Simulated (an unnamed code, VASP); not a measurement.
## Li: VASP beside the unnamed code

```
CELL_PARAMETERS angstrom
-1.96058 1.96058 1.82141
1.96058 -1.96058 1.82141
1.96058 1.96058 -1.82141
ATOMIC_POSITIONS crystal
Li 0.00000 0.00000 0.00000
```

Alike in both runs: task relaxation of cell and atoms; functional PBEsol; k mesh 16 × 16 × 16; occupations gaussian, width 0.1 eV; no spin polarisation.

```csv
,VASP,unnamed code
version,VASP 6.6.1,unnamed code
potentials or method,"VASP PAW PBE potentials, release 64 (Li_sv), cutoff 600 eV","scalar-relativistic, plane waves, PAW"
valence electrons in the cell,3,3
```

|  | VASP | unnamed code | unnamed code less VASP |
| --- | --- | --- | --- |
| gap on the k mesh at the Fermi level, each at its own relaxed structure (eV) | none | none | - |
| relaxed volume (Å³/atom) | 20.08 | 20.28 | +0.199 |
| relaxed length of the cell vector where the two differ most in proportion (Å) | 2.968 | 2.977 | +0.0095 |

VASP's potentials were made for PBE, not for PBEsol. A gap of «none» marks a metal or a gap that the smearing closes.

Noted on VASP's run: the cutoff is under 1.25 times that of the potentials, so the pressure is a little rough; the volume moved by over 15 %.

Time and hardware:

- unnamed code: 8.3 s of wall time on 1 thread (processor not recorded), started by `dft run input.yaml --threads 1 --pin off --max-ram 1331MiB --backend cpu --events-out ev --progress --plain --runs-dir out`.

Each run was timed once on a host shared with other jobs, which can slow it. The unnamed code's time covers its whole relaxation, of 6 steps. The unnamed code was a development build.
